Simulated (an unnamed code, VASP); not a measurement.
**MnH2O2: VASP beside the unnamed code**

The input INCAR:

```
SYSTEM = MnH2O2
  PREC = Accurate
  ENCUT = 520
  EDIFF = 1E-7
  ISMEAR = -1
  SIGMA = 0.05
  LREAL = .FALSE.
  LASPH = .TRUE.
  NELM = 150
  ALGO = Normal
  ISIF = 2
  LWAVE = .FALSE.
  LCHARG = .TRUE.
  ISPIN = 2
  MAGMOM = 4 0 0 0 0
  LORBIT = 11
  LMAXMIX = 4
  GGA = PS
  LELF = .TRUE.
  LVHAR = .TRUE.
  NBANDS = 26
```

The input KPOINTS:

```
Automatic mesh
0
G
  9 9 6
  0 0 0
```

The input POSCAR:

```
MnH2O2
1.0
    3.2500000000      0.0000000000      0.0000000000
   -1.6250000000      2.8145825623      0.0000000000
    0.0000000000      0.0000000000      4.4800000000
Mn O H
1 2 2
Direct
    0.0000000000      0.0000000000      0.0000000000
    0.6666666667      0.3333333333      0.7740000000
    0.3333333333      0.6666666667      0.2260000000
    0.6666666667      0.3333333333      0.5540000000
    0.3333333333      0.6666666667      0.4460000000
```

File input.yaml:

```yaml
crystal:
  lattice:
    - [3.25, 0.0, 0.0]
    - [-1.625, 2.8145825623, 0.0]
    - [0.0, 0.0, 4.48]
  atoms:
    - { symbol: Mn, position: [0.0, 0.0, 0.0], spin: 4.0 }
    - { symbol: O, position: [0.6666666667, 0.3333333333, 0.774] }
    - { symbol: O, position: [0.3333333333, 0.6666666667, 0.226] }
    - { symbol: H, position: [0.6666666667, 0.3333333333, 0.554] }
    - { symbol: H, position: [0.3333333333, 0.6666666667, 0.446] }
kpoints:
  mp_grid: { grid: [9, 9, 6] }
scf:
  occupations: { method: fermi_dirac, width: 0.05 }
hamiltonian:
  xc: pbesol
  pseudopotentials: { kind: all_electron, lapw: { basis_error: 0.001 } }
magnetization:
  spin_polarized: true
output:
  forces: true
  stress: true
  eigenvalues: true
```

Alike in both runs: task single point; functional PBEsol; k mesh 9 × 9 × 6; occupations fermi-dirac, width 0.05 eV; collinear spin.

```csv
,VASP,unnamed code
version,VASP 6.6.1,unnamed code
potentials or method,"VASP PAW PBE potentials, release 64 (Mn_pv, O, H), cutoff 520 eV","all-electron LAPW, scalar-relativistic"
```

```tsv
	VASP	unnamed code	unnamed code less VASP
gap on the k mesh at the Fermi level (eV)	none	none	-
pressure (GPa)	6.5	6.2	-0.32
traceless stress, the component that is largest in VASP (GPa)	-1.50	-2.20	-0.703
rms of the force components (eV/Å)	0.301	0.342	+0.0411
net moment per atom (μB)	1.00	1.00	0.000
size of the moment on the site where the two differ most (μB)	4.47	3.64	-0.832
```

VASP's potentials were made for PBE, not for PBEsol. Site moments also hang on the region over which each program counts them. Atom by atom the forces differ by 0.058 eV/Å (rms over components). A gap of «none» marks a metal or a gap that the smearing closes. The unnamed code ran all-electron here, and VASP with PAW potentials.

Time and hardware:

|  | VASP | unnamed code |
| --- | --- | --- |
| wall time | not given | 81 s |
| run on | 1 core | 4 threads |
| processor | Intel Xeon 8259CL | Intel Xeon at 2.5 GHz (Skylake/Cascade Lake) |
| launch command | `mpirun -np 1 vasp_std > vasp.out` | `dft run input.yaml --threads 4 --pin off --max-ram 14336MiB --backend cpu --events-out ev --progress --plain --runs-dir out` |

Each time is that of a single run on a host shared with other jobs, which can slow it. A run may also have computed things that aren't shown. The unnamed code was a development build. These times show the scale of the cost.
